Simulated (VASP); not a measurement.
# WS2 in VASP: a series of runs

Aim: see how the results for WS2 move with the level of theory and the settings. Levels: revPBE, LDA, PBEsol, PBE. Tasks: single point, relaxation of cell and atoms.

All numbers are computed with VASP 6.6.1; they aren't measurements. Logs are shortened: lines on timing, memory, paths and dates and some standing lists are left out, and cuts for length are marked.

### Step 1. The cell of the first run

Symmetry: P6_3/mmc, No. 194, hexagonal system. The conventional cell has a = 3.205 Å, b = 3.205 Å, c = 17.688 Å, α = 90.00°, β = 90.00°, γ = 120.00°. W (site symmetry -6m2) has 6 S at 2.43 Å and 6 W at 3.20 Å within 3.3 Å. S (site symmetry 3m) has 3 W at 2.43 Å and 7 S at 3.14 to 3.20 Å within 3.3 Å.

### Step 2. Single point, revPBE

INCAR

```
PREC = Accurate
ENCUT = 520
EDIFF = 1E-6
ISMEAR = -1
SIGMA = 0.05
LREAL = F
LASPH = T
NELM = 60
ALGO = Normal
ISIF = 2
LWAVE = F
LCHARG = T
GGA = RE
LELF = T
LVHAR = T
NBANDS = 35
```

KPOINTS

```
regular mesh
0
Gamma
  10 10 3
```

POSCAR

```
WS2
1.0
    3.2048924972      0.0000000000      0.0000000000
   -1.6024462486      2.7755183190      0.0000000000
    0.0000000000      0.0000000000     17.6884446979
W S
2 4
Direct
    0.6666666667      0.3333333333      0.7500000000
    0.3333333333      0.6666666667      0.2500000000
    0.6666666667      0.3333333333      0.3388644350
    0.3333333333      0.6666666667      0.8388644350
    0.6666666667      0.3333333333      0.1611355650
    0.3333333333      0.6666666667      0.6611355650
```

Potentials or basis: VASP PAW PBE potentials, release 64 (W_sv, S).

Started as:

```
> cat potpaw_PBE.64/W_sv/POTCAR potpaw_PBE.64/S/POTCAR > POTCAR
> mpirun -np 1 vasp_std > vasp.out
```

OUTCAR:

```text
PREC = Accurate
   ENCUT = 520
   EDIFF = 1E-6
   ISMEAR = -1
   LREAL = F
   LASPH = T
   NELM = 60
   ISIF = 2
   GGA = RE

 ion  position               nearest neighbor table
   1  0.667  0.333  0.750-   4 2.43   6 2.43   4 2.43   6 2.43   4 2.43   6 2.43
   2  0.333  0.667  0.250-   3 2.43   5 2.43   3 2.43   5 2.43   3 2.43   5 2.43
   3  0.667  0.333  0.339-   2 2.43   2 2.43   2 2.43
   4  0.333  0.667  0.839-   1 2.43   1 2.43   1 2.43
   5  0.667  0.333  0.161-   2 2.43   2 2.43   2 2.43
   6  0.333  0.667  0.661-   1 2.43   1 2.43   1 2.43

  LATTYP: Found a hexagonal cell.
 ALAT       =     3.2048924972
 C/A-ratio  =     5.5192006326

  Lattice vectors:

 A1 = (   3.2048924972,   0.0000000000,   0.0000000000)
 A2 = (  -1.6024462486,   2.7755183190,   0.0000000000)
 A3 = (   0.0000000000,   0.0000000000,  17.6884446979)

Analysis of symmetry for initial positions (statically):
=====================================================================
 Subroutine PRICEL returns:
 Original cell was already a primitive cell.

 Routine SETGRP: Setting up the symmetry group for a
 hexagonal supercell.

 Subroutine GETGRP returns: Found 24 space group operations
 (whereof 12 operations were pure point group operations)
 out of a pool of 24 trial point group operations.

The static configuration has the point symmetry D_3d.
 The point group associated with its full space group is D_6h.

Analysis of symmetry for dynamics (positions and initial velocities):
=====================================================================
 Subroutine PRICEL returns:
 Original cell was already a primitive cell.

 Routine SETGRP: Setting up the symmetry group for a
 hexagonal supercell.

 Subroutine GETGRP returns: Found 24 space group operations
 (whereof 12 operations were pure point group operations)
 out of a pool of 24 trial point group operations.

The dynamic configuration has the point symmetry D_3d.
 The point group associated with its full space group is D_6h.

 Subroutine INISYM returns: Found 24 space group operations
 (whereof 12 operations are pure point group operations),
 and found     1 'primitive' translations

----------------------------------------------------------------------------------------

                                     Primitive cell

  volume of cell :     157.3429

  direct lattice vectors                    reciprocal lattice vectors
     3.204892497  0.000000000  0.000000000     0.312022946  0.180146532  0.000000000
    -1.602446249  2.775518319  0.000000000     0.000000000  0.360293064  0.000000000
     0.000000000  0.000000000 17.688444698     0.000000000  0.000000000  0.056534083

  length of vectors
     3.204892497  3.204892497 17.688444698     0.360293064  0.360293064  0.056534083

  position of ions in fractional coordinates (direct lattice)
     0.666666667  0.333333333  0.750000000
     0.333333333  0.666666667  0.250000000
     0.666666667  0.333333333  0.338864435
     0.333333333  0.666666667  0.838864435
     0.666666667  0.333333333  0.161135565
     0.333333333  0.666666667  0.661135565

  ion indices of the primitive-cell ions
   primitive index   ion index
                 1           1
                 2           2
                 3           3
                 4           4
                 5           5
                 6           6

----------------------------------------------------------------------------------------

 KPOINTS: regular mesh

Automatic generation of k-mesh.
 Grid dimensions read from file:
 generate k-points for:   10   10    3

 Generating k-lattice:

  Cartesian coordinates                     Fractional coordinates (reciprocal lattice)
     0.031202295  0.018014653  0.000000000     0.100000000  0.000000000  0.000000000
     0.000000000  0.036029306  0.000000000     0.000000000  0.100000000  0.000000000
     0.000000000  0.000000000  0.018844694     0.000000000  0.000000000  0.333333333

  Length of vectors
     0.036029306  0.036029306  0.018844694

  Shift w.r.t. Gamma in fractional coordinates (k-lattice)
     0.000000000  0.000000000  0.000000000

 Subroutine IBZKPT returns following result:
 ===========================================

 Found     28 irreducible k-points:

 Following reciprocal coordinates:
            Coordinates               Weight
  0.000000  0.000000  0.000000      1.000000
  0.100000  0.000000  0.000000      6.000000
  0.200000  0.000000  0.000000      6.000000
  0.300000  0.000000  0.000000      6.000000
  0.400000  0.000000  0.000000      6.000000
  0.500000  0.000000  0.000000      3.000000
[... 16 lines left out ...]
  0.300000  0.100000  0.333333     24.000000
  0.400000  0.100000  0.333333     24.000000
 [... further k-points ...]
   k-points           NKPTS =     28   k-points in BZ     NKDIM =     28   number of bands    NBANDS=     35
   number of dos      NEDOS =    301   number of ions     NIONS =      6
   total plane-waves  NPLWV =  80640
   dimension x,y,z NGX =    24 NGY =   24 NGZ =  140
   dimension x,y,z NGXF=    48 NGYF=   48 NGZF=  280
   ions per type =               2   4
   NGX,Y,Z   is equivalent  to a cutoff of  12.45, 12.45, 13.16 a.u.
   NGXF,Y,Z  is equivalent  to a cutoff of  24.90, 24.90, 26.32 a.u.
 SYSTEM =  unknown system
   PREC   = accura    normal or accurate (medium, high low for compatibility)
   ISTART =      0    job   : 0-new  1-cont  2-samecut
   ICHARG =      2    charge: 1-file 2-atom 10-const
   ISPIN  =      1    spin polarized calculation?
   LNONCOLLINEAR =      F non collinear calculations
   LSORBIT =      F    spin-orbit coupling
   LASPH  =      T    aspherical Exc in radial PAW
   ENCUT  =  520.0 eV  38.22 Ry    6.18 a.u.   5.96  5.96 32.89*2*pi/ulx,y,z
   NELM   =     60;   NELMIN=  2; NELMDL= -5     # of ELM steps
   EDIFF  = 0.1E-05   stopping-criterion for ELM
   LREAL  =      F    real-space projection
   EDIFFG = 0.1E-04   stopping-criterion for IOM
   NSW    =      0    number of steps for IOM
   IBRION =     -1    ionic relax: 0-MD 1-quasi-New 2-CG
   NFREE  =      0    steps in history (QN), initial steepest desc. (CG)
   ISIF   =      2    stress and relaxation
   ISYM   =      2    0-nonsym 1-usesym 2-fastsym
   POTIM  = 0.5000    time-step for ionic-motion
   TEBEG  =    0.0;   TEEND  =   0.0 temperature during run
   PSTRESS=    0.0 pullay stress
   NELECT =      52.0000    total number of electrons
   NUPDOWN=      -1.0000    fix difference up-down
   EMIN   =  10.00;   EMAX   =-10.00  energy-range for DOS
   EFERMI =   0.00;   METHOD = LEGACY
   ISMEAR =    -1;   SIGMA  =   0.05  broadening in eV -4-tet -1-fermi 0-gaus
   EFERMI_NEDOS =   21; number of points for ismear=-14 and -15
   IALGO  =     38    algorithm
   IMIX   =      4    mixing-type and parameters
     AMIX     =   0.40;   BMIX     =  1.00
     AMIX_MAG =   1.60;   BMIX_MAG =  1.00
  volume/ion in A,a.u.               =      26.22       176.97
  Fermi-wavevector in a.u.,A,eV,Ry     =   1.131862  2.138909 17.430586  1.281112
  Thomas-Fermi vector in A             =   2.268562
   LORBIT       =      0    0 simple, 1 ext, 2 COOP (PROOUT), +10 PAW based schemes
   GGA     = RE    functional components
   LHFCALC =     F    Hartree Fock is set to
   AEXX    =    0.0000 exact exchange contribution
   IVDW    =     0    specifies the selected vdW correction
   LEPSILON=     F    determine dielectric tensor
   LRPA    =     F    only Hartree local field effects (RPA)
 non-spin polarized calculation
  energy-cutoff  :      520.00
  volume of cell :      157.34
 maximum number of plane-waves:      4280
 NGX is ok and might be reduce to    24
   NGX = 11   NGY = 11   NGZ = 65

 number of electron      52.0000003 magnetization

 Free energy of the ion-electron system (eV)
  ---------------------------------------------------
  ext. energy  EPLUGINS =         0.00000000
  ---------------------------------------------------
  free energy    TOTEN  =       -45.35086975 eV

  energy without entropy =      -45.35086975  energy(sigma->0) =      -45.35086975

 E-fermi :   3.8232     XC(G=0):  -8.1266

 val. band max:        2.9181404337   @ k =   0.0000   0.0000   0.0000
 cond. band min:       4.8272525968   @ k =   0.3000   0.3000   0.0000
 fundamental gap:      1.9091121630
 Fermi energy:         3.8232068711

 k-point     1 :       0.0000    0.0000    0.0000
  band No.  band energies     occupation
      1     -71.2244      2.00000
      2     -71.2243      2.00000
      3     -35.4316      2.00000
      4     -35.4316      2.00000
      5     -35.3069      2.00000
      6     -35.3069      2.00000
[... 27 lines left out ...]
     34       5.8405      0.00000
     35       7.6888      0.00000

 k-point     2 :       0.1000    0.0000    0.0000
  band No.  band energies     occupation
      1     -71.2229      2.00000
      2     -71.2229      2.00000
      3     -35.4263      2.00000
      4     -35.4263      2.00000
      5     -35.3367      2.00000
      6     -35.3367      2.00000
[... 27 lines left out ...]
     34       5.9843      0.00000
     35       8.1698      0.00000

 k-point     3 :       0.2000    0.0000    0.0000
  band No.  band energies     occupation
      1     -71.2192      2.00000
      2     -71.2192      2.00000
      3     -35.4137      2.00000
      4     -35.4137      2.00000
      5     -35.4124      2.00000
      6     -35.4124      2.00000
[... 27 lines left out ...]
     34       6.5901      0.00000
     35       8.8149      0.00000
[... 723 lines left out ...]
 k-point    23 :       0.3000    0.1000    0.3333
  band No.  band energies     occupation
      1     -71.2120      2.00000
      2     -71.2120      2.00000
      3     -35.5469      2.00000
      4     -35.5469      2.00000
      5     -35.3856      2.00000
      6     -35.3856      2.00000
[... 27 lines left out ...]
     34       7.4585      0.00000
     35       9.6586      0.00000

 k-point    24 :       0.4000    0.1000    0.3333
  band No.  band energies     occupation
      1     -71.2094      2.00000
      2     -71.2094      2.00000
      3     -35.5951      2.00000
      4     -35.5951      2.00000
      5     -35.3953      2.00000
      6     -35.3953      2.00000
[... 27 lines left out ...]
     34       7.3410      0.00000
     35       8.4729      0.00000

 [... further k-points ...]

------------------------ aborting loop because EDIFF is reached ----------------------------------------

  FORCE on cell =-STRESS in cart. coord.  units (eV):
  Direction    XX          YY          ZZ          XY          YZ          ZX
  --------------------------------------------------------------------------------------
  -------------------------------------------------------------------------------------
  Total       -0.0878384     -0.0878384     -0.0833166      0.0000000      0.0000000     -0.0000000
  in kB       -0.8944334     -0.8944334     -0.8483888      0.0000000      0.0000000     -0.0000000
  external PRESSURE =      -0.8790852 kB  Pullay stress =       0.0000000 kB

 VOLUME and BASIS-vectors are now :
 -----------------------------------------------------------------------------
  energy-cutoff  :      520.00
  volume of cell :      157.34
      direct lattice vectors                 reciprocal lattice vectors
     3.204892497  0.000000000  0.000000000     0.312022946  0.180146532  0.000000000
    -1.602446249  2.775518319  0.000000000     0.000000000  0.360293064  0.000000000
     0.000000000  0.000000000 17.688444698     0.000000000  0.000000000  0.056534083

 POSITION                                       TOTAL-FORCE (eV/Angst)
 -----------------------------------------------------------------------------------
      1.60245      0.92517     13.26633         0.000000      0.000000      0.000000
     -0.00000      1.85035      4.42211         0.000000     -0.000000      0.000000
      1.60245      0.92517      5.99398        -0.000000     -0.000000     -0.004619
     -0.00000      1.85035     14.83821         0.000000     -0.000000     -0.004619
      1.60245      0.92517      2.85024        -0.000000     -0.000000      0.004619
     -0.00000      1.85035     11.69446         0.000000      0.000000      0.004619
 -----------------------------------------------------------------------------------
    total drift:                               -0.000000      0.000000     -0.000000

  FREE ENERGIE OF THE ION-ELECTRON SYSTEM (eV)
  ---------------------------------------------------
  free  energy   TOTEN  =       -45.3508697464 eV

  energy  without entropy=      -45.3508697453  energy(sigma->0) =      -45.35086975
```

It took 4.6 min on 1 thread of Intel Xeon 8259CL, shared host; peak memory 0.3 GiB.

What came out:

| Property | Result |
| --- | --- |
| Free energy | -45.3509 eV |
| Pressure | -0.1 GPa |
| Largest force | 0.005 eV/Å |
| Band gap on the k mesh | 1.91 eV (least direct gap 2.10 eV) |

Forces in eV/Å, atoms in the order of the input:
```
W    0.000  0.000  0.000
W    0.000  0.000  0.000
S    0.000  0.000 -0.005
S    0.000  0.000 -0.005
S    0.000  0.000  0.005
S    0.000  0.000  0.005
```

Caveat: the PAW data sets were made with another functional, which shifts forces and pressure a little; spin-orbit coupling is left out, which moves the levels of the heavy elements. Expect the measured gap to be larger: semilocal functionals such as revPBE lack the derivative discontinuity.

### Step 3. Relaxation of cell and atoms, LDA

This run uses another cell than the first one, of 18.24 Å³/atom.

INCAR

```
  PREC = Accurate
  ENCUT = 600
  EDIFF = 1E-6
  ISMEAR = -1
  SIGMA = 0.05
  LREAL = False
  LASPH = True
  NELM = 100
  ALGO = Normal
  ISIF = 3
  LWAVE = False
  LCHARG = False
  GGA = CA
  IBRION = 2
  NSW = 60
  EDIFFG = -0.01
```

KPOINTS is that of step 2.

POSCAR

```
WS2
1.0
    3.1800000000      0.0000000000      0.0000000000
   -1.5900000000      2.7539607840      0.0000000000
    0.0000000000      0.0000000000     12.5000000000
W S
2 4
Direct
    0.6666666667      0.3333333333      0.7500000000
    0.3333333333      0.6666666667      0.2500000000
    0.6666666667      0.3333333333      0.3750000000
    0.3333333333      0.6666666667      0.8750000000
    0.6666666667      0.3333333333      0.1250000000
    0.3333333333      0.6666666667      0.6250000000
```

Potentials or basis: VASP PAW LDA potentials, release 64 (W_sv, S).

Started as:

```
> cat potpaw_LDA.64/W_sv/POTCAR potpaw_LDA.64/S/POTCAR > POTCAR
> mpirun -np 1 vasp_std > vasp.out
```

Run time: 30 min. Hardware: 1 thread of Intel Xeon 8259CL, shared host; peak memory 0.25 GiB.

Results (log left out):

* Free energy: -52.5291 eV
* Relaxed volume: 17.19 Å³/atom
* Relaxed cell: a = 3.130 Å, b = 3.130 Å, c = 12.157 Å, α = 90.00°, β = 90.00°, γ = 120.00°
* Space group after relaxing (to 0.1 Å): P6_3/mmc (No. 194)
* Energy gained by relaxing: 12.6 meV/atom
* Ionic steps: 16
* Pressure after relaxing: 0.0 GPa
* Band gap on the k mesh: 0.91 eV (least direct gap 2.21 eV)

The path:
| step | energy change (eV) | largest force (eV/Å) | pressure (GPa) | volume (Å³) |
| --- | --- | --- | --- | --- |
| 1 | 0.0000 | 0.3135 | -5.24 | 109.47 |
| 2 | 0.2000 | 1.6105 | 12.81 | 100.28 |
| 3 | -0.0568 | 0.2461 | -0.20 | 106.42 |
| 4 | -0.0569 | 0.2576 | -0.10 | 106.36 |
| 5 | -0.0666 | 0.0311 | -0.11 | 105.62 |
| 6 | -0.0667 | 0.0557 | -0.09 | 105.70 |
| 7 | -0.0678 | 0.0512 | -0.11 | 105.53 |
| 8 | -0.0708 | 0.0378 | -0.15 | 105.02 |
| 9 | -0.0746 | 0.0116 | -0.17 | 104.00 |
| 10 | -0.0717 | 0.0420 | -0.06 | 101.96 |
| 11 | -0.0754 | 0.0073 | -0.12 | 103.44 |
| 12 | -0.0755 | 0.0019 | -0.12 | 103.26 |
| 13 | -0.0740 | 0.0489 | 0.85 | 102.50 |
| 14 | -0.0755 | 0.0102 | 0.04 | 103.13 |
| 15 | -0.0752 | 0.0569 | -0.23 | 103.16 |
| 16 | -0.0755 | 0.0017 | -0.01 | 103.13 |

Final structure:
```xyz
6
Lattice="3.1298 0.0000 0.0000 -1.5649 2.7105 0.0000 0.0000 0.0000 12.1571" Properties=species:S:1:pos:R:3 pbc="T T T"
W     1.5649    0.9035    9.1178
W     0.0000    1.8070    3.0393
S     1.5649    0.9035    4.6025
S     0.0000    1.8070   10.6811
S     1.5649    0.9035    1.4761
S     0.0000    1.8070    7.5546
```

Levels at points of the mesh, in eV from the valence-band top:
```csv
k point,band 24,band 25,band 26,band 27,band 28,band 29
"(0.00, 0.00, 0.00)",-1.44,-1.39,0.00,2.31,2.31,2.32
"(0.50, 0.00, 0.00)",-1.78,-1.74,-1.58,2.32,2.37,2.54
```

Caveat: spin-orbit coupling is left out, which moves the levels of the heavy elements.

### Step 4. Single point, PBEsol (atoms moved at random)

INCAR

```
ALGO     = Normal         # electronic algorithm
EDIFF    = 1E-6           # SCF threshold, eV
ENCUT    = 520            # plane-wave cutoff, eV
GGA      = PS             # functional
ISIF     = 2              # what is computed and relaxed
ISMEAR   = -1             # smearing method
LASPH    = True           # aspherical terms in the spheres
LCHARG   = True           # write CHGCAR
LELF     = True           # ELF
LREAL    = False          # projectors in reciprocal space
LVHAR    = True         
LWAVE    = False          # write WAVECAR
NBANDS   = 35             # bands
NELM     = 80             # most SCF steps
PREC     = Accurate       # precision mode
SIGMA    = 0.05           # smearing width, eV
```

KPOINTS

```
k-points
0
Gamma
  10 10 3
```

POSCAR

```
WS2
1.0
    3.1800000000      0.0000000000      0.0000000000
   -1.5900000000      2.7539607840      0.0000000000
    0.0000000000      0.0000000000     12.5000000000
W S
2 4
Direct
    0.6704130000      0.3321320000      0.7485110000
    0.3515260000      0.6761130000      0.2481590000
    0.6505480000      0.3288460000      0.3705640000
    0.3323830000      0.6657620000      0.8697960000
    0.6835930000      0.3404960000      0.1221550000
    0.3527360000      0.6757840000      0.6264210000
```

Potentials or basis: VASP PAW PBE potentials, release 64 (W_sv, S).

Started as:

```
> cat potpaw_PBE.64/W_sv/POTCAR potpaw_PBE.64/S/POTCAR > POTCAR
> mpirun -np 1 vasp_std > vasp.out
```

Wall time 11 min (1 thread of Intel Xeon 8259CL, shared host); peak memory 0.55 GiB.

Results (log left out):

* Free energy: -50.4382 eV
* Pressure: 0.4 GPa
* Largest force: 1.346 eV/Å
* Band gap on the k mesh: 1.08 eV (least direct gap 1.90 eV)

Forces in eV/Å, atoms in the order of the input:
```
W    0.188  0.329 -0.154
W   -0.950 -0.461 -0.836
S    0.909  0.377  0.558
S    0.167 -0.013  0.823
S    0.040  0.081  0.285
S   -0.354 -0.314 -0.676
```

Stress tensor (GPa, compression positive):
```
-1.93 -0.64  3.02
-0.64 -1.05  1.29
 3.02  1.29  4.04
```

Levels at points of the mesh, in eV from the valence-band top:
```
           k point  band 22  band 23  band 24  band 25  band 26  band 27  band 28  band 29  band 30  band 31
(0.00, 0.00, 0.00)    -2.47    -2.14    -1.62    -1.08     0.00     1.90     2.05     2.17     2.26     2.43
(0.50, 0.00, 0.00)    -2.68    -2.18    -1.99    -1.69    -1.49     2.07     2.18     2.48     2.68     3.00
(0.00, 0.50, 0.00)    -2.74    -2.17    -2.03    -1.76    -1.58     2.04     2.11     2.49     2.67     3.09
(0.50, 0.50, 0.00)    -2.72    -2.18    -2.03    -1.73    -1.58     2.06     2.11     2.49     2.67     3.08
```

Caveat: the cell differs from its parent crystal (atoms moved at random); the stress differs along the axes, from -2 to 4 GPa; the PAW data sets were made with another functional, which shifts forces and pressure a little; spin-orbit coupling is left out, which moves the levels of the heavy elements. A k mesh can miss the band edges.

(Part 1 of 2 ends here.)
